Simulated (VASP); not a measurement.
# MoS2 in VASP: single point with PBEsol

Aim: the single point of MoS2 with PBEsol.

All numbers are computed with VASP 6.6.1; they aren't measurements. Logs are shortened: lines on timing, memory, paths and dates and some standing lists are left out, and cuts for length are marked.

## Step 1: The cell of the first run

The cell holds a slab with vacuum, 3 atoms: a = 3.148 Å, b = 3.148 Å, c = 21.320 Å, α = 90.00°, β = 90.00°, γ = 120.00°.

## Step 2: Single point, PBEsol, non-collinear spin, zero start, spin-orbit coupling

Contents of INCAR:

```
ALGO     = Normal         # electronic algorithm
DIPOL    = 0.5 0.5 0.431
EDIFF    = 1E-6           # SCF threshold, eV
ENCUT    = 400            # plane-wave cutoff, eV
GGA      = PS             # functional
GGA_COMPAT= F            
IDIPOL   = 3            
ISIF     = 2              # what is computed and relaxed
ISMEAR   = 0              # smearing method
LASPH    = T              # aspherical terms in the spheres
LCHARG   = F              # write CHGCAR
LDIPOL   = T            
LMAXMIX  = 4              # l up to which the mixer works
LORBIT   = 11             # projections on sites
LORBMOM  = T            
LREAL    = F              # projectors in reciprocal space
LSORBIT  = T              # spin-orbit coupling
LWAVE    = F              # write WAVECAR
MAGMOM   = 0 0 0 0 0 0 0 0 0 # initial moments
NBANDS   = 39             # bands
NELM     = 200            # most SCF steps
NELMDL   = -8           
PREC     = Accurate       # precision mode
SIGMA    = 0.04           # smearing width, eV
```

Contents of KPOINTS:

```
k-points
0
Gamma
  12 12 1
```

Contents of POSCAR:

```
MoS2
1.0
    3.1477925261      0.0000000000      0.0000000000
   -1.5738962631      2.7260682935      0.0000000000
    0.0000000000      0.0000000000     21.3200000000
S Mo
2 1
Direct
    0.6666666667      0.3333333333      0.3577494633
    0.6666666667      0.3333333333      0.5033993876
    0.3333333333      0.6666666667      0.4306157109
```

Potentials or basis: VASP PAW PBE potentials, release 64 (S, Mo_sv).

Started as:

```sh
cat potpaw_PBE.64/S/POTCAR potpaw_PBE.64/Mo_sv/POTCAR > POTCAR
mpirun -np 1 vasp_ncl > vasp.out
```

OUTCAR:

```text
EDIFF = 1E-6
   ENCUT = 400
   GGA = PS
   ISIF = 2
   ISMEAR = 0
   LASPH = T
   LORBIT = 11
   LREAL = F
   LSORBIT = T
   NELM = 200
   NELMDL = -8
   PREC = Accurate

 ion  position               nearest neighbor table
   1  0.667  0.333  0.358-   3 2.39   3 2.39   3 2.39
   2  0.667  0.333  0.503-   3 2.39   3 2.39   3 2.39
   3  0.333  0.667  0.431-   2 2.39   2 2.39   2 2.39   1 2.39   1 2.39   1 2.39

  LATTYP: Found a hexagonal cell.
 ALAT       =     3.1477925261
 C/A-ratio  =     6.7730003878

  Lattice vectors:

 A1 = (   3.1477925261,   0.0000000000,   0.0000000000)
 A2 = (  -1.5738962631,   2.7260682935,   0.0000000000)
 A3 = (   0.0000000000,   0.0000000000,  21.3200000000)

Analysis of symmetry for initial positions (statically):
=====================================================================
 Subroutine PRICEL returns:
 Original cell was already a primitive cell.

 Routine SETGRP: Setting up the symmetry group for a
 hexagonal supercell.

 Subroutine GETGRP returns: Found  6 space group operations
 (whereof  6 operations were pure point group operations)
 out of a pool of 24 trial point group operations.

The static configuration has the point symmetry C_3v.

Analysis of symmetry for dynamics (positions and initial velocities):
=====================================================================
 Subroutine PRICEL returns:
 Original cell was already a primitive cell.

 Routine SETGRP: Setting up the symmetry group for a
 hexagonal supercell.

 Subroutine GETGRP returns: Found  6 space group operations
 (whereof  6 operations were pure point group operations)
 out of a pool of 24 trial point group operations.

The dynamic configuration has the point symmetry C_3v.

Analysis of structural, dynamic, and magnetic symmetry:
=====================================================================
 Subroutine PRICEL returns:
 Original cell was already a primitive cell.

 Routine SETGRP: Setting up the symmetry group for a
 hexagonal supercell.

 Subroutine GETGRP returns: Found  6 space group operations
 (whereof  6 operations were pure point group operations)
 out of a pool of 24 trial point group operations.

The overall configuration has the point symmetry C_3v.

 Subroutine INISYM returns: Found  6 space group operations
 (whereof  6 operations are pure point group operations),
 and found     1 'primitive' translations

----------------------------------------------------------------------------------------

                                     Primitive cell

  volume of cell :     182.9490

  direct lattice vectors                    reciprocal lattice vectors
     3.147792526  0.000000000  0.000000000     0.317682945  0.183414334  0.000000000
    -1.573896263  2.726068294  0.000000000     0.000000000  0.366828668  0.000000000
     0.000000000  0.000000000 21.320000000     0.000000000  0.000000000  0.046904315

  length of vectors
     3.147792526  3.147792526 21.320000000     0.366828668  0.366828668  0.046904315

  position of ions in fractional coordinates (direct lattice)
     0.666666667  0.333333333  0.357749463
     0.666666667  0.333333333  0.503399388
     0.333333333  0.666666667  0.430615711

  ion indices of the primitive-cell ions
   primitive index   ion index
                 1           1
                 2           2
                 3           3

----------------------------------------------------------------------------------------

 KPOINTS: k-points

Automatic generation of k-mesh.
 Grid dimensions read from file:
 generate k-points for:   12   12    1

 Generating k-lattice:

  Cartesian coordinates                     Fractional coordinates (reciprocal lattice)
     0.026473579  0.015284528  0.000000000     0.083333333 -0.000000000  0.000000000
     0.000000000  0.030569056  0.000000000     0.000000000  0.083333333  0.000000000
     0.000000000  0.000000000  0.046904315     0.000000000  0.000000000  1.000000000

  Length of vectors
     0.030569056  0.030569056  0.046904315

  Shift w.r.t. Gamma in fractional coordinates (k-lattice)
     0.000000000  0.000000000  0.000000000

 Subroutine IBZKPT returns following result:
 ===========================================

 Found     31 irreducible k-points:

[... 66 lines left out ...]
  volume/ion in A,a.u.               =      60.98       411.53
  Fermi-wavevector in a.u.,A,eV,Ry     =   0.854324  1.614438  9.930477  0.729869
  Thomas-Fermi vector in A             =   1.970903
   LORBIT       =     11    0 simple, 1 ext, 2 COOP (PROOUT), +10 PAW based schemes
   GGA     = PS    functional components
   LHFCALC =     F    Hartree Fock is set to
   AEXX    =    0.0000 exact exchange contribution
   IVDW    =     0    specifies the selected vdW correction
   LEPSILON=     F    determine dielectric tensor
   LRPA    =     F    only Hartree local field effects (RPA)
 Gauss-broadening in eV      SIGMA  =   0.04
  energy-cutoff  :      400.00
  volume of cell :      182.95
 maximum number of plane-waves:      6694
 NGX is ok and might be reduce to    24
   NGX = 11   NGY = 11   NGZ = 69

 number of electron      26.0000000 magnetization       0.0000000      0.0000000      0.0000000

 dipolmoment           0.000000      0.000000     -0.000014 electrons x Angstroem

 number of electron      25.9999999 magnetization      -0.0000000      0.0000000      0.0000000

 number of electron      25.9999999 magnetization       0.0000000     -0.0000000     -0.0000000

 dipolmoment           0.000000      0.000000      0.000065 electrons x Angstroem

 Free energy of the ion-electron system (eV)
  ---------------------------------------------------
  ext. energy  EPLUGINS =         0.00000000
  ---------------------------------------------------
  free energy    TOTEN  =       -23.52059441 eV

  energy without entropy =      -23.52059441  energy(sigma->0) =      -23.52059441

 E-fermi :  -1.8825     XC(G=0):  -3.6532

 val. band max:       -2.1704607617   @ k =   0.3333   0.3333   0.0000
 cond. band min:      -0.4702791831   @ k =   0.3333   0.3333   0.0000
 fundamental gap:      1.7001815786
 Fermi energy:        -1.8824926893

 k-point     1 :       0.0000    0.0000    0.0000
  band No.  band energies     occupation
      1     -62.9339      1.00000
      2     -62.9339      1.00000
      3     -38.6132      1.00000
      4     -38.6132      1.00000
      5     -36.2704      1.00000
      6     -36.2704      1.00000
[... 973 lines left out ...]
     37       5.7741      0.00000
     38       5.7746      0.00000

 [... further k-points ...]

 [bands above 38 left out]

------------------------ aborting loop because EDIFF is reached ----------------------------------------

 vacuum level on the upper side and lower side of the slab       (xc-potential included)        -0.201        -0.201

  FORCE on cell =-STRESS in cart. coord.  units (eV):
  Direction    XX          YY          ZZ          XY          YZ          ZX
  --------------------------------------------------------------------------------------
  -------------------------------------------------------------------------------------
  Total       -0.2243645     -0.2243645      0.1023870      0.0000000      0.0000000      0.0000000
  in kB       -1.9648735     -1.9648735      0.8966554      0.0000000      0.0000000      0.0000000
  external PRESSURE =      -1.0110305 kB  Pullay stress =       0.0000000 kB

 VOLUME and BASIS-vectors are now :
 -----------------------------------------------------------------------------
  energy-cutoff  :      400.00
  volume of cell :      182.95
      direct lattice vectors                 reciprocal lattice vectors
     3.147792526  0.000000000  0.000000000     0.317682945  0.183414334  0.000000000
    -1.573896263  2.726068294  0.000000000     0.000000000  0.366828668  0.000000000
     0.000000000  0.000000000 21.320000000     0.000000000  0.000000000  0.046904315

 POSITION                                       TOTAL-FORCE (eV/Angst)
 -----------------------------------------------------------------------------------
      1.57390      0.90869      7.62722         0.000000     -0.000000     -0.055546
      1.57390      0.90869     10.73247         0.000000     -0.000000      0.083290
     -0.00000      1.81738      9.18073        -0.000000      0.000000     -0.027744
 -----------------------------------------------------------------------------------
    total drift:                                0.000000     -0.000000     -0.000029

  FREE ENERGIE OF THE ION-ELECTRON SYSTEM (eV)
  ---------------------------------------------------
  free  energy   TOTEN  =       -23.5205944114 eV

  energy  without entropy=      -23.5205944114  energy(sigma->0) =      -23.52059441

 vacuum level on the upper side and lower side of the slab         3.521         3.519

 orbital moment (x)

 # of ion     p       d       tot
 ----------------------------------------
  1        -0.000   0.000  -0.000
  2        -0.000   0.000  -0.000
  3         0.000   0.000   0.000
 ----------------------------------------
           -0.000   0.000  -0.000

 orbital moment (y)

 # of ion     p       d       tot
 ----------------------------------------
  1        -0.000   0.000  -0.000
  2        -0.000   0.000  -0.000
  3        -0.000  -0.000  -0.000
 ----------------------------------------
           -0.000  -0.000  -0.000

 orbital moment (z)

 # of ion     p       d       tot
 ----------------------------------------
  1         0.000   0.000   0.000
  2         0.000   0.000   0.000
  3         0.000   0.000   0.000
 ----------------------------------------
            0.000   0.000   0.000

 Spin-Orbit-Coupling matrix elements

 Ion:    1  E_soc:     -0.0022334
 l=   1
     0.0000000    -0.0003590    -0.0003987
    -0.0003590     0.0000000    -0.0003590
    -0.0003987    -0.0003590     0.0000000
 l=   2
     0.0000000     0.0000000     0.0000000     0.0000000     0.0000000
     0.0000000     0.0000000     0.0000000     0.0000000     0.0000000
     0.0000000     0.0000000     0.0000000     0.0000000     0.0000000
     0.0000000     0.0000000     0.0000000     0.0000000     0.0000000
     0.0000000     0.0000000     0.0000000     0.0000000     0.0000000
 l=   3
     0.0000000     0.0000000     0.0000000     0.0000000     0.0000000     0.0000000     0.0000000
     0.0000000     0.0000000     0.0000000     0.0000000     0.0000000     0.0000000     0.0000000
     0.0000000     0.0000000     0.0000000     0.0000000     0.0000000     0.0000000     0.0000000
     0.0000000     0.0000000     0.0000000     0.0000000     0.0000000     0.0000000     0.0000000
[... 29 lines left out ...]
 l=   2
     0.0000000    -0.0004668     0.0000000    -0.0004668    -0.0020880
    -0.0004668     0.0000000    -0.0015140    -0.0003969    -0.0004668
     0.0000000    -0.0015140     0.0000000    -0.0015140     0.0000000
    -0.0004668    -0.0003969    -0.0015140     0.0000000    -0.0004668
    -0.0020880    -0.0004668     0.0000000    -0.0004668     0.0000000
 l=   3
     0.0000000     0.0000000     0.0000000     0.0000000     0.0000000     0.0000000     0.0000000
     0.0000000     0.0000000     0.0000000     0.0000000     0.0000000     0.0000000     0.0000000
     0.0000000     0.0000000     0.0000000     0.0000000     0.0000000     0.0000000     0.0000000
     0.0000000     0.0000000     0.0000000     0.0000000     0.0000000     0.0000000     0.0000000
     0.0000000     0.0000000     0.0000000     0.0000000     0.0000000     0.0000000     0.0000000
     0.0000000     0.0000000     0.0000000     0.0000000     0.0000000     0.0000000     0.0000000
     0.0000000     0.0000000     0.0000000     0.0000000     0.0000000     0.0000000     0.0000000

 total charge

# of ion       s       p       d       tot
------------------------------------------
    1        1.357   2.329   0.000   3.686
    2        1.357   2.330   0.000   3.687
    3        2.300   6.234   3.992  12.526
--------------------------------------------------
tot          5.014  10.893   3.992  19.899

 magnetization (x)

# of ion       s       p       d       tot
------------------------------------------
    1       -0.000   0.000   0.000  -0.000
    2        0.000  -0.000   0.000  -0.000
    3        0.000   0.000   0.000   0.000
--------------------------------------------------
tot         -0.000  -0.000   0.000  -0.000

 magnetization (y)

# of ion       s       p       d       tot
------------------------------------------
    1        0.000   0.000   0.000   0.000
    2        0.000   0.000   0.000   0.000
    3       -0.000   0.000   0.000   0.000
--------------------------------------------------
tot         -0.000   0.000   0.000   0.000

 magnetization (z)

# of ion       s       p       d       tot
------------------------------------------
    1        0.000   0.000   0.000   0.000
    2        0.000   0.000   0.000   0.000
    3       -0.000   0.000  -0.000  -0.000
--------------------------------------------------
tot          0.000   0.000  -0.000   0.000
```

It took 15 min on 1 thread of Oxide Virtual Turin-like, shared host; peak memory 0.64 GiB.

Results:

| Quantity | Value |
| --- | --- |
| Free energy | -23.5206 eV |
| Largest force | 0.083 eV/Å |
| Net moment | 0.00 μB per cell |
| Valence electrons inside the program's atomic spheres | S 3.69; Mo 12.53 |

Forces on the atoms (eV/Å):
```
S    0.000  0.000 -0.056
S    0.000  0.000  0.083
Mo   0.000  0.000 -0.028
```

Moments on the atoms (μB; x, y, z):
```
S   0.00 0.00 0.00
S   0.00 0.00 0.00
Mo  0.00 0.00 0.00
```

Caveat: the PAW data sets were made with another functional, which shifts forces and pressure a little.
